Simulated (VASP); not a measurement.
# Na: single point with PBE

Crystal: Na.

```
Na
1.0
     0.00000    3.78737    3.78737
     3.78737    0.00000    3.78737
     3.78737    3.78737    0.00000
Na
2
Direct
  0.00000 0.00000 0.00000
  0.25000 0.25000 0.25000
```

This isn't the form of Na at room conditions, which is bcc.

| Property | Result |
| --- | --- |
| Program | VASP 6.6.1 |
| Task | single point |
| Functional | PBE |
| Potentials or basis | VASP PAW PBE potentials, release 64 (Na_pv) |
| Cutoff | 520 eV |
| k mesh | 10 × 10 × 10 |
| Occupations | fermi-dirac, width 0.03 eV |
| Spin | no spin polarisation |

```json
{
  "Pressure": "0.0 GPa",
  "Band gap on the k mesh": "zero (bands 7 and 8 overlap by 0.65 eV)"
}
```

Levels at points of the mesh, in eV from the Fermi level:
| k point | band 3 | band 4 | band 5 | band 6 | band 7 | band 8 | band 9 | band 10 | band 11 | band 12 |
| --- | --- | --- | --- | --- | --- | --- | --- | --- | --- | --- |
| (0.00, 0.00, 0.00) | -25.42 | -25.38 | -25.38 | -25.38 | -2.55 | 4.58 | 4.58 | 4.58 | 4.91 | 4.91 |
| (0.50, 0.00, 0.00) | -25.42 | -25.39 | -25.38 | -25.38 | -0.82 | -0.30 | 3.85 | 3.85 | 4.61 | 4.61 |
| (0.50, 0.50, 0.00) | -25.40 | -25.40 | -25.38 | -25.38 | 0.04 | 0.04 | 2.39 | 2.39 | 3.03 | 3.03 |

Wall time 68 s on 1 thread of Oxide Virtual Turin-like Processor (shared host), peak memory 0.21 GiB.
